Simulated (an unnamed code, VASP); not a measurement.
Pd: VASP beside the unnamed code

```
Pd
1.0
     4.44348    0.00000    0.00000
    -2.22174    3.84816    0.00000
     0.00000    0.00000    2.63657
Pd
3
Direct
  0.00000 0.00000 0.00000
  0.33333 0.66667 0.50000
  0.66667 0.33333 0.50000
```

Alike in both runs: task single point; functional LDA; k mesh 9 × 9 × 14; occupations fermi-dirac, width 0.05 eV; collinear spin.

```csv
,VASP,unnamed code
version,VASP 6.6.1,unnamed code
potentials or method,"VASP PAW LDA potentials, release 64 (Pd), cutoff 520 eV","plane waves (420 eV) with PAW, scalar-relativistic"
valence electrons in the cell,30,54
```

|  | VASP | unnamed code | unnamed code less VASP |
| --- | --- | --- | --- |
| pressure (GPa) | -7.3 | -7.5 | -0.16 |
| traceless stress, the component that is largest in VASP (GPa) | 0.47 | 0.45 | -0.023 |
| net moment per atom (μB) | 0.00 | 0.00 | 0.000 |

LDA's correlation is that of Perdew and Zunger in VASP and of Perdew and Wang (1992) in the unnamed code. VASP's potentials hold 30 valence electrons a cell and the unnamed code's 54, so a difference there can come from the potentials and not from the codes. The unnamed code's warnings: seeded moment not kept.

Run times:

- unnamed code: 19 s of wall time on 2 threads of an Arm Neoverse V1.

Each time is that of a single run on a shared host, so it is rough. A run may also have computed things that aren't shown. The unnamed code was a development build. These times show the scale of the cost.
